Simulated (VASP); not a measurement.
HfSiO4:

```
Hf Si O
1.0
     4.90011    0.00000    0.00000
     0.00000    4.90011    0.00000
     0.00000    0.00000    2.60467
Hf Si O
1 1 4
Direct
  0.50000 0.50000 0.00000
  0.00000 0.00000 0.50000
  0.29736 0.00000 0.00000
  0.70264 0.00000 0.00000
  0.00000 0.29736 0.00000
  0.00000 0.70264 0.00000
```

The cell was generated, and may not be a known phase.

| Item | Value |
| --- | --- |
| Program | VASP 6.6.1 |
| Task | relaxation of cell and atoms |
| Functional | PBE |
| Potentials or basis | VASP PAW PBE potentials, release 64 (Hf_pv, Si, O) |
| Cutoff | 600 eV |
| k mesh | 4 × 4 × 6 |
| Occupations | gaussian, width 0.1 eV |
| Spin | no spin polarisation |

At the start: pressure 3.8 GPa; volume 10.42 Å³/atom.

Q: Where does the relaxation end?

A: Over 6 steps the energy falls by 8.0 meV/atom and the volume is 10.63 Å³/atom (+2.0 %); space group P4/mmm (No. 123, to 0.1 Å) before and after.

Step by step:
```csv
step,energy change (eV),largest force (eV/Å),pressure (GPa),volume (Å³)
1,0.0000,0.0191,3.80,62.54
2,-0.0148,0.1343,-2.36,64.77
3,-0.0478,0.0734,0.22,63.74
4,-0.0478,0.0721,0.28,63.71
5,-0.0478,0.0634,-0.29,63.86
6,-0.0481,0.0041,0.00,63.79
```

Final structure:
```
Hf Si O
1.0
     4.89902    0.00000    0.00000
     0.00000    4.89902    0.00000
     0.00000    0.00000    2.65769
Hf Si O
1 1 4
Cartesian
  2.4495 2.4495 0.0000
  0.0000 0.0000 1.3288
  1.4588 0.0000 2.6577
  3.4402 0.0000 0.0000
  0.0000 1.4588 2.6577
  0.0000 3.4402 0.0000
```

Caveat: the k points lie up to 0.39 Å⁻¹ apart in the final cell, too coarse for converged energies and pressures of a metal.

Time and hardware: the PBE cell relaxation behind this (6 atoms in its input) took 4.2 min of wall time on one MPI rank of Intel Xeon 8259CL. The command was `mpirun -np 1 vasp_std > vasp.out`. The host was shared with other jobs.
